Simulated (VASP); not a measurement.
# Ta2Si (P1) in VASP: further runs

Ta2Si is run at these levels: PBEsol; tasks: single point.

Everything below comes from runs of VASP 6.6.1. Logs are shortened: lines on timing, memory, paths and dates and some standing lists are left out, and cuts for length are marked.

## Step 1: The cell of the first run

The typed cell holds 6 atoms: a = 5.054 Å, b = 4.996 Å, c = 5.042 Å, α = 103.36°, β = 105.83°, γ = 120.21°.

## Step 2: Single point, PBEsol

The input, INCAR:

```
SYSTEM = Ta2Si
PREC = Accurate ; ENCUT = 520
EDIFF = 1E-6 ; ISMEAR = 0
SIGMA = 0.1 ; LREAL = .FALSE.
LASPH = .TRUE. ; NELM = 100
ALGO = Fast ; ISIF = 2
LWAVE = .FALSE. ; LCHARG = .TRUE.
GGA = PS ; LELF = .TRUE.
LVHAR = .TRUE. ; NBANDS = 35
```

The input, KPOINTS:

```
regular mesh
0
G
  4 4 2
  0 0 0
```

The input, POSCAR:

```
Ta2Si
1.0
   -3.1352151937      3.0490344036      2.5335149993
    3.0934842448     -3.0435399949      2.4757331291
    3.1303686861      3.0386934872     -2.5267923988
Ta Si
4 2
Direct
    0.6550624683      0.8006492982      0.5160073376
    0.8287755016      0.3508092333      0.1609851986
    0.3803075488      0.1684540182      0.5109796438
    0.1759711353      0.6916033230      0.8411975825
    0.2697333859      0.2604811963     -0.0109546062
    0.7722034753      0.7847609141     -0.0022377297
```

Potentials or basis: VASP PAW PBE potentials, release 64 (Ta_pv, Si).

Command:

```sh
$ cat potpaw_PBE.64/Ta_pv/POTCAR potpaw_PBE.64/Si/POTCAR > POTCAR
$ mpirun -np 1 vasp_std > vasp.out
```

OUTCAR:

```text
SYSTEM = Ta2Si
   PREC = Accurate
   ENCUT = 520
   EDIFF = 1E-6
   ISMEAR = 0
   LREAL = .FALSE.
   LASPH = .TRUE.
   NELM = 100
   ISIF = 2
   GGA = PS

 ion  position               nearest neighbor table
   1  0.655  0.801  0.516-   6 2.37   5 2.59   5 2.62   3 2.73   3 2.81   6 2.82   4 3.07   2 3.16
                             4 3.18   3 3.18   2 3.21   2 3.28   4 3.33   4 3.45   2 3.50
   2  0.829  0.351  0.161-   5 2.48   6 2.60   6 2.60   5 2.79   4 2.84   4 2.90   4 2.96   3 3.03
                             3 3.15   1 3.16   3 3.18   1 3.21   1 3.28   1 3.50   3 3.51
   3  0.380  0.168  0.511-   5 2.61   6 2.67   6 2.69   1 2.73   5 2.73   1 2.81   2 3.03   4 3.09
                             4 3.13   2 3.15   4 3.17   2 3.18   1 3.18   4 3.51   2 3.51
   4  0.176  0.692  0.841-   5 2.52   6 2.58   5 2.65   6 2.65   2 2.84   2 2.90   2 2.96   1 3.07
                             3 3.09   3 3.13   3 3.17   1 3.18   1 3.33   1 3.45   3 3.51
   5  0.270  0.260  0.989-   6 2.46   2 2.48   4 2.52   6 2.55   1 2.59   3 2.61   1 2.62   4 2.65
                             3 2.73   2 2.79
   6  0.772  0.785  0.998-   1 2.37   5 2.46   5 2.55   4 2.58   2 2.60   2 2.60   4 2.65   3 2.67
                             3 2.69   1 2.82

  LATTYP: Found a triclinic cell.
 ALAT       =    12.2702591371
 B/A-ratio  =     0.7037560081
 C/A-ratio  =     0.8285211995
 COS(alpha) =     0.0003945865
 COS(beta)  =     0.4679344185
 COS(gamma) =     0.8795463085

  Lattice vectors:

 A1 = (  -9.2756062268,   3.0428920939,  -7.4339219878)
 A2 = (  -3.0517532959,   3.0380455862,  -7.4849812575)
 A3 = (  -9.3542216170,  -3.0338469795,   2.5778516685)

Analysis of symmetry for initial positions (statically):
=====================================================================
 Subroutine PRICEL returns:
 Original cell was already a primitive cell.

 Routine SETGRP: Setting up the symmetry group for a
 triclinic supercell.

 Subroutine GETGRP returns: Found  1 space group operations
 (whereof  1 operations were pure point group operations)
 out of a pool of  2 trial point group operations.

The static configuration has the point symmetry C_1 .

Analysis of symmetry for dynamics (positions and initial velocities):
=====================================================================
 Subroutine PRICEL returns:
 Original cell was already a primitive cell.

 Routine SETGRP: Setting up the symmetry group for a
 triclinic supercell.

 Subroutine GETGRP returns: Found  1 space group operations
 (whereof  1 operations were pure point group operations)
 out of a pool of  2 trial point group operations.

The dynamic configuration has the point symmetry C_1 .

 Subroutine INISYM returns: Found  1 space group operations
 (whereof  1 operations are pure point group operations),
 and found     1 'primitive' translations

----------------------------------------------------------------------------------------

                                     Primitive cell

  volume of cell :      94.8914

  direct lattice vectors                    reciprocal lattice vectors
    -3.135215194  3.049034404  2.533514999     0.001764119  0.164046035  0.199465520
     3.093484245 -3.043539995  2.475733129     0.162320931 -0.000092718  0.200983120
     3.130368686  3.038693487 -2.526792399     0.160809700  0.164391640  0.001159357

  length of vectors
     5.054194630  4.996202058  5.041581701     0.258264801  0.258345326  0.229968943

  position of ions in fractional coordinates (direct lattice)
     0.655062468  0.800649298  0.516007338
     0.828775502  0.350809233  0.160985199
     0.380307549  0.168454018  0.510979644
     0.175971135  0.691603323  0.841197583
     0.269733386  0.260481196  0.989045394
     0.772203475  0.784760914  0.997762270

  ion indices of the primitive-cell ions
   primitive index   ion index
                 1           1
                 2           2
                 3           3
                 4           4
                 5           5
                 6           6

----------------------------------------------------------------------------------------

 KPOINTS: regular mesh

Automatic generation of k-mesh.
 Grid dimensions read from file:
 generate k-points for:    4    4    2

 Generating k-lattice:

  Cartesian coordinates                     Fractional coordinates (reciprocal lattice)
     0.000441030  0.041011509  0.049866380     0.250000000  0.000000000 -0.000000000
     0.040580233 -0.000023179  0.050245780     0.000000000  0.250000000 -0.000000000
     0.080404850  0.082195820  0.000579678    -0.000000000  0.000000000  0.500000000

  Length of vectors
     0.064566200  0.064586332  0.114984472

  Shift w.r.t. Gamma in fractional coordinates (k-lattice)
     0.000000000  0.000000000  0.000000000

 Subroutine IBZKPT returns following result:
 ===========================================

 Found     20 irreducible k-points:

 Following reciprocal coordinates:
            Coordinates               Weight
  0.000000  0.000000  0.000000      1.000000
  0.250000 -0.000000 -0.000000      2.000000
  0.500000 -0.000000 -0.000000      1.000000
 -0.000000  0.250000  0.000000      2.000000
  0.250000  0.250000 -0.000000      2.000000
  0.500000  0.250000  0.000000      2.000000
[... 12 lines left out ...]
  0.250000  0.500000  0.500000      2.000000
  0.500000  0.500000  0.500000      1.000000
   k-points           NKPTS =     20   k-points in BZ     NKDIM =     20   number of bands    NBANDS=     35
   number of dos      NEDOS =    301   number of ions     NIONS =      6
   total plane-waves  NPLWV =  64000
   dimension x,y,z NGX =    40 NGY =   40 NGZ =   40
   dimension x,y,z NGXF=    80 NGYF=   80 NGZF=   80
   ions per type =               4   2
   NGX,Y,Z   is equivalent  to a cutoff of  13.16, 13.31, 13.19 a.u.
   NGXF,Y,Z  is equivalent  to a cutoff of  26.31, 26.62, 26.38 a.u.
 SYSTEM =  Ta2Si
   PREC   = accura    normal or accurate (medium, high low for compatibility)
   ISTART =      0    job   : 0-new  1-cont  2-samecut
   ICHARG =      2    charge: 1-file 2-atom 10-const
   ISPIN  =      1    spin polarized calculation?
   LNONCOLLINEAR =      F non collinear calculations
   LSORBIT =      F    spin-orbit coupling
   LASPH  =      T    aspherical Exc in radial PAW
   ENCUT  =  520.0 eV  38.22 Ry    6.18 a.u.   9.40  9.29  9.37*2*pi/ulx,y,z
   NELM   =    100;   NELMIN=  2; NELMDL= -5     # of ELM steps
   EDIFF  = 0.1E-05   stopping-criterion for ELM
   LREAL  =      F    real-space projection
   EDIFFG = 0.1E-04   stopping-criterion for IOM
   NSW    =      0    number of steps for IOM
   IBRION =     -1    ionic relax: 0-MD 1-quasi-New 2-CG
   NFREE  =      0    steps in history (QN), initial steepest desc. (CG)
   ISIF   =      2    stress and relaxation
   ISYM   =      2    0-nonsym 1-usesym 2-fastsym
   POTIM  = 0.5000    time-step for ionic-motion
   TEBEG  =    0.0;   TEEND  =   0.0 temperature during run
   PSTRESS=    0.0 pullay stress
   NELECT =      52.0000    total number of electrons
   NUPDOWN=      -1.0000    fix difference up-down
   EMIN   =  10.00;   EMAX   =-10.00  energy-range for DOS
   EFERMI =   0.00;   METHOD = LEGACY
   ISMEAR =     0;   SIGMA  =   0.10  broadening in eV -4-tet -1-fermi 0-gaus
   EFERMI_NEDOS =   21; number of points for ismear=-14 and -15
   IALGO  =     68    algorithm
   IMIX   =      4    mixing-type and parameters
     AMIX     =   0.40;   BMIX     =  1.00
     AMIX_MAG =   1.60;   BMIX_MAG =  1.00
  volume/ion in A,a.u.               =      15.82       106.73
  Fermi-wavevector in a.u.,A,eV,Ry     =   1.339678  2.531624 24.418879  1.794737
  Thomas-Fermi vector in A             =   2.468051
   LORBIT       =      0    0 simple, 1 ext, 2 COOP (PROOUT), +10 PAW based schemes
   GGA     = PS    functional components
   LHFCALC =     F    Hartree Fock is set to
   AEXX    =    0.0000 exact exchange contribution
   IVDW    =     0    specifies the selected vdW correction
   LEPSILON=     F    determine dielectric tensor
   LRPA    =     F    only Hartree local field effects (RPA)
 non-spin polarized calculation
 RMM-DIIS sequential band-by-band and
 Gauss-broadening in eV      SIGMA  =   0.10
  energy-cutoff  :      520.00
  volume of cell :       94.89
 maximum number of plane-waves:      2581
 NGX is ok and might be reduce to    40
   NGX = 19   NGY = 19   NGZ = 19

 number of electron      52.0000000 magnetization

 Free energy of the ion-electron system (eV)
  ---------------------------------------------------
  ext. energy  EPLUGINS =         0.00000000
  ---------------------------------------------------
  free energy    TOTEN  =       -64.34057268 eV

  energy without entropy =      -64.32445622  energy(sigma->0) =      -64.33251445

 E-fermi :   7.5054     XC(G=0): -12.5778

 val. band max:        7.4932789391   @ k =   0.2500   0.2500   0.5000
 cond. band min:       7.5309538817   @ k =   0.0000   0.0000   0.0000
 fundamental gap:      0.0376749425
 Fermi energy:         7.5053828504

 k-point     1 :       0.0000    0.0000    0.0000
  band No.  band energies     occupation
      1     -27.0551      2.00000
      2     -26.9812      2.00000
      3     -26.9491      2.00000
      4     -26.9378      2.00000
      5     -26.8399      2.00000
      6     -26.7889      2.00000
[... 27 lines left out ...]
     34      11.8347      0.00000
     35      12.9240      0.00000

 k-point     2 :       0.2500   -0.0000   -0.0000
  band No.  band energies     occupation
      1     -27.1011      2.00000
      2     -27.0519      2.00000
      3     -26.9254      2.00000
      4     -26.8739      2.00000
      5     -26.8515      2.00000
      6     -26.7509      2.00000
[... 27 lines left out ...]
     34      11.5536      0.00000
     35      12.1114      0.00000
[... 644 lines left out ...]
     34      11.4564      0.00000
     35      11.8075      0.00000

 k-point    20 :       0.5000    0.5000    0.5000
  band No.  band energies     occupation
      1     -27.1412      2.00000
      2     -27.0826      2.00000
      3     -26.8993      2.00000
      4     -26.8526      2.00000
      5     -26.8275      2.00000
      6     -26.7664      2.00000
[... 27 lines left out ...]
     34      11.3213      0.00000
     35      11.4168      0.00000

------------------------ aborting loop because EDIFF is reached ----------------------------------------

  FORCE on cell =-STRESS in cart. coord.  units (eV):
  Direction    XX          YY          ZZ          XY          YZ          ZX
  --------------------------------------------------------------------------------------
  -------------------------------------------------------------------------------------
  Total        0.4655962      5.5515971      3.5912263     -1.2814785     -1.2543730      2.3505195
  in kB        7.8612822     93.7350231     60.6354666    -21.6369112    -21.1792539     39.6869570
  external PRESSURE =      54.0772573 kB  Pullay stress =       0.0000000 kB

 VOLUME and BASIS-vectors are now :
 -----------------------------------------------------------------------------
  energy-cutoff  :      520.00
  volume of cell :       94.89
      direct lattice vectors                 reciprocal lattice vectors
    -3.135215194  3.049034404  2.533514999     0.001764119  0.164046035  0.199465520
     3.093484245 -3.043539995  2.475733129     0.162320931 -0.000092718  0.200983120
     3.130368686  3.038693487 -2.526792399     0.160809700  0.164391640  0.001159357

 POSITION                                       TOTAL-FORCE (eV/Angst)
 -----------------------------------------------------------------------------------
      2.03833      1.12849      2.33796        -0.980786     -2.729773      3.029877
     -1.00922      1.94845      2.56145        -0.364076      2.280006      0.453712
      0.92832      2.19958      0.08942         0.378952     -1.057287     -0.541783
      4.22102      0.98776      0.03252        -1.667297      0.217712     -0.784917
      3.05620      3.03505     -1.17086         1.301415     -1.044118     -0.498032
      3.12999      2.99792      1.37811         1.331792      2.333460     -1.658858
 -----------------------------------------------------------------------------------
    total drift:                                0.000057     -0.000102      0.000012

  FREE ENERGIE OF THE ION-ELECTRON SYSTEM (eV)
  ---------------------------------------------------
  free  energy   TOTEN  =       -64.3405726815 eV

  energy  without entropy=      -64.3244562154  energy(sigma->0) =      -64.33251445
```

It took 49 s on 1 thread of AMD EPYC 9R45 (Zen 5), shared host; peak memory 0.23 GiB.

What came out:

| Quantity | Value |
| --- | --- |
| Free energy | -64.3406 eV |
| Pressure | 5.4 GPa |
| Largest force | 4.194 eV/Å |
| Band gap on the k mesh | zero (bands 26 and 27 overlap by 0.45 eV) |

Forces in eV/Å, atoms in the order of the input:
```
Ta  -0.981 -2.730  3.030
Ta  -0.364  2.280  0.454
Ta   0.379 -1.057 -0.542
Ta  -1.667  0.218 -0.785
Si   1.301 -1.044 -0.498
Si   1.332  2.333 -1.659
```

Stress tensor (GPa, compression positive):
```
 0.79 -2.16  3.97
-2.16  9.37 -2.12
 3.97 -2.12  6.06
```

Levels at points of the mesh, in eV from the Fermi level:
```csv
k point,band 24,band 25,band 26,band 27,band 28,band 29
"(0.00, 0.00, 0.00)",-1.86,0.03,0.33,0.95,1.15,1.34
"(0.50, 0.00, 0.00)",-1.55,-1.05,-0.67,0.34,0.84,1.77
"(0.00, 0.50, 0.00)",-1.66,-1.24,-1.06,0.52,1.16,1.65
"(0.50, 0.50, 0.00)",-1.46,-0.18,0.08,0.33,0.69,1.08
"(0.00, 0.00, 0.50)",-1.41,-0.70,-0.05,0.19,0.83,1.46
"(0.50, 0.00, 0.50)",-1.45,-1.07,-0.66,0.52,0.60,1.84
"(0.00, 0.50, 0.50)",-1.61,-1.20,-1.07,0.55,1.18,1.83
"(0.50, 0.50, 0.50)",-1.11,-0.86,-0.55,-0.12,0.06,0.86
```

Caveat: the k points lie up to 0.64 Å⁻¹ apart; the PAW data sets were made with another functional, which shifts forces and pressure a little; spin-orbit coupling is left out, which moves the levels of the heavy elements.

## Step 3: Single point, PBEsol

The input, INCAR:

```
SYSTEM = Ta2Si
PREC = Accurate
ENCUT = 520
EDIFF = 1E-7
ISMEAR = 0
SIGMA = 0.1
LREAL = .FALSE.
LASPH = .TRUE.
NELM = 100
ALGO = Fast
ISIF = 2
LWAVE = .FALSE.
LCHARG = .FALSE.
GGA = PS
NBANDS = 35
```

The input, KPOINTS:

```
regular mesh
0
G
  4 4 4
  0 0 0
```

POSCAR is that of step 2.

Potentials or basis: VASP PAW PBE potentials, release 64 (Ta_pv, Si).

Command:

```sh
$ cat potpaw_PBE.64/Ta_pv/POTCAR potpaw_PBE.64/Si/POTCAR > POTCAR
$ mpirun -np 1 vasp_std > vasp.out
```

Run time: 93 s. Hardware: 1 thread of AMD EPYC 9R45 (Zen 5), shared host; peak memory 0.26 GiB.

The run converged. Its results:

- Free energy: -64.3672 eV
- Pressure: 5.1 GPa
- Largest force: 4.037 eV/Å
- Band gap on the k mesh: zero (bands 26 and 27 overlap by 0.56 eV)

Forces on the atoms (eV/Å):
```
Ta  -1.052 -2.538  2.959
Ta  -0.247  2.316  0.516
Ta   0.320 -1.133 -0.471
Ta  -1.695  0.120 -0.871
Si   1.275 -0.958 -0.456
Si   1.400  2.192 -1.677
```

Stress tensor (GPa, compression positive):
```
 0.86 -0.41  2.96
-0.41  8.98 -3.25
 2.96 -3.25  5.52
```

Levels at points of the mesh, in eV from the Fermi level:
| k point | band 22 | band 23 | band 24 | band 25 | band 26 | band 27 | band 28 | band 29 | band 30 | band 31 |
| --- | --- | --- | --- | --- | --- | --- | --- | --- | --- | --- |
| (0.00, 0.00, 0.00) | -2.30 | -2.25 | -1.83 | 0.06 | 0.35 | 0.97 | 1.19 | 1.38 | 1.45 | 1.54 |
| (0.50, 0.00, 0.00) | -2.02 | -1.83 | -1.52 | -1.03 | -0.65 | 0.38 | 0.87 | 1.81 | 1.98 | 2.33 |
| (0.00, 0.50, 0.00) | -2.17 | -1.80 | -1.62 | -1.21 | -1.03 | 0.57 | 1.19 | 1.71 | 1.83 | 2.63 |
| (0.50, 0.50, 0.00) | -2.20 | -1.95 | -1.44 | -0.14 | 0.11 | 0.36 | 0.73 | 1.11 | 2.03 | 3.10 |
| (0.00, 0.00, 0.50) | -1.92 | -1.70 | -1.39 | -0.66 | -0.02 | 0.21 | 0.87 | 1.50 | 1.72 | 3.26 |
| (0.50, 0.00, 0.50) | -2.02 | -1.93 | -1.42 | -1.04 | -0.64 | 0.56 | 0.64 | 1.87 | 2.17 | 2.50 |
| (0.00, 0.50, 0.50) | -2.09 | -1.94 | -1.57 | -1.17 | -1.04 | 0.59 | 1.22 | 1.86 | 2.18 | 2.59 |
| (0.50, 0.50, 0.50) | -1.58 | -1.32 | -1.08 | -0.83 | -0.51 | -0.08 | 0.10 | 0.91 | 1.34 | 2.41 |

Caveat: the k points lie up to 0.41 Å⁻¹ apart, too coarse for converged energies and pressures of a metal; the PAW data sets were made with another functional, which shifts forces and pressure a little; spin-orbit coupling is left out, which moves the levels of the heavy elements.

## Step 4: Single point, PBEsol

The input, INCAR:

```
SYSTEM = Ta2Si
PREC     = Accurate       ! precision mode
ENCUT    = 520            ! plane-wave cutoff, eV
EDIFF    = 1E-6           ! SCF threshold, eV
ISMEAR   = 0              ! smearing method
SIGMA    = 0.1            ! smearing width, eV
LREAL    = .False.        ! projectors in reciprocal space
LASPH    = .True.         ! aspherical terms in the spheres
NELM     = 80             ! most SCF steps
ALGO     = Fast           ! electronic algorithm
ISIF     = 2              ! what is computed and relaxed
LWAVE    = .False.        ! write WAVECAR
LCHARG   = .False.        ! write CHGCAR
GGA      = PS             ! functional
NBANDS   = 35             ! bands
```

The input, KPOINTS:

```
Automatic mesh
0
Gamma
  6 6 6
  0 0 0
```

POSCAR is that of step 3.

Command:

```sh
$ cat potpaw_PBE.64/Ta_pv/POTCAR potpaw_PBE.64/Si/POTCAR > POTCAR
$ mpirun -np 1 vasp_std > vasp.out
```

It took 4.3 min on 1 thread of AMD EPYC 9R45 (Zen 5), shared host; peak memory 0.41 GiB.

The run converged. Its results:

```
Free energy            : -64.3534 eV
Pressure               : 5.1 GPa
Largest force          : 4.096 eV/Å
Band gap on the k mesh : zero (bands 26 and 27 overlap by 0.63 eV)
```

Forces on the atoms (eV/Å):
```
Ta  -1.000 -2.569  3.030
Ta  -0.258  2.298  0.484
Ta   0.277 -1.068 -0.519
Ta  -1.708  0.121 -0.891
Si   1.289 -0.954 -0.446
Si   1.401  2.172 -1.658
```

Stress tensor (GPa, compression positive):
```
 0.77 -0.64  3.03
-0.64  8.90 -3.46
 3.03 -3.46  5.52
```

Levels at points of the mesh, in eV from the Fermi level:
```tsv
k point	band 24	band 25	band 26	band 27	band 28	band 29
(0.00, 0.00, 0.00)	-1.85	0.04	0.33	0.94	1.17	1.35
(0.50, 0.00, 0.00)	-1.54	-1.05	-0.68	0.35	0.85	1.79
(0.00, 0.50, 0.00)	-1.65	-1.24	-1.06	0.54	1.16	1.68
(0.50, 0.50, 0.00)	-1.47	-0.17	0.09	0.34	0.70	1.08
(0.00, 0.00, 0.50)	-1.42	-0.69	-0.05	0.18	0.85	1.48
(0.50, 0.00, 0.50)	-1.45	-1.07	-0.67	0.53	0.62	1.84
(0.00, 0.50, 0.50)	-1.60	-1.20	-1.07	0.56	1.19	1.84
(0.50, 0.50, 0.50)	-1.12	-0.85	-0.54	-0.11	0.07	0.88
```

Caveat: the stress differs along the axes, from 1 to 9 GPa; the PAW data sets were made with another functional, which shifts forces and pressure a little; spin-orbit coupling is left out, which moves the levels of the heavy elements.

## Step 5: Overview

| k mesh | further INCAR settings | gap on the mesh (eV) | pressure (GPa) | largest force (eV/Å) |
| --- | --- | --- | --- | --- |
| 4 × 4 × 2 | ALGO = Fast; EDIFF = 1e-06; NBANDS = 35 | none | 5.4 | 4.19 |
| 4 × 4 × 4 | ALGO = Fast; EDIFF = 1e-07; NBANDS = 35 | none | 5.1 | 4.04 |
| 6 × 6 × 6 | ALGO = Fast; EDIFF = 1e-06; NBANDS = 35 | none | 5.1 | 4.10 |

Alike in all rows: task single point; level PBEsol; potentials or basis VASP PAW PBE potentials, release 64 (Ta_pv, Si); no spin polarisation; cell as given; cutoff (eV) 520; smearing gaussian 0.1 eV.

Caveats: some runs use coarse meshes; the PAW data sets were made with another functional, which shifts forces and pressure a little; spin-orbit coupling is left out, which moves the levels of the heavy elements; the stress differs along the axes, from 1 to 9 GPa (at least some runs).

Absolute energies hang on the potentials; compare differences alone.

The gap in the log of VASP goes by the Fermi energy; the results here count the filled bands.